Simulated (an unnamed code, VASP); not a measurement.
SnSe2 in VASP and in the unnamed code

```
Sn Se
1.0
     3.86816    0.00000    0.00000
    -1.93408    3.34993    0.00000
     0.00000    0.00000    6.13700
Sn Se
1 2
Cartesian
  0.0000 0.0000 0.0000
  0.0000 2.2333 1.5342
  1.9341 1.1166 4.6027
```

Change from the starting cell: strain +0.015 along x and y, +0.000 along z, atoms carried along.

Alike in both runs: task single point; functional PBE; k mesh 12 × 12 × 6; occupations gaussian, width 0.05 eV; no spin polarisation.

|  | VASP | unnamed code |
| --- | --- | --- |
| version | VASP 6.6.1 | unnamed code |
| potentials or method | VASP PAW PBE potentials, release 64 (Sn_d, Se) | scalar-relativistic, plane waves, PAW |
| plane-wave cutoff (eV) | 520 | 420 |
| valence electrons in the cell | 26 | 46 |

```tsv
	VASP	unnamed code	unnamed code less VASP
gap on the k mesh at the Fermi level (eV)	0.61	0.62	+0.005
least direct gap on the mesh (eV)	0.81	0.82	+0.011
pressure (GPa)	3.0	3.0	-0.07
traceless stress, the component that is largest in VASP (GPa)	1.44	1.44	-0.001
rms of the force components (eV/Å)	0.249	0.242	-0.0066
```

Atom by atom the forces differ by 0.007 eV/Å (rms over components). The functional is the same, so the differences come from potentials, cutoffs and numerics. VASP's potentials hold 26 valence electrons a cell and the unnamed code's 46, so a difference there can come from the potentials and not from the codes.

Run times:

|  | VASP | unnamed code |
| --- | --- | --- |
| wall time | not given | 8.8 s |
| run on | 1 core | 1 thread |
| processor | Intel Xeon Platinum 8488C (Sapphire Rapids) | Arm Neoverse V2 |
| launch command | `mpirun -np 1 vasp_std > vasp.out` | `dft run input.yaml --threads 1 --pin off --max-ram 2560MiB --backend cpu --events-out ev --progress --plain --runs-dir out` |

Each time is that of a single run on a host shared with other jobs, which can slow it. A time includes anything else that the run computed. The unnamed code was a development build. These times show the scale of the cost.
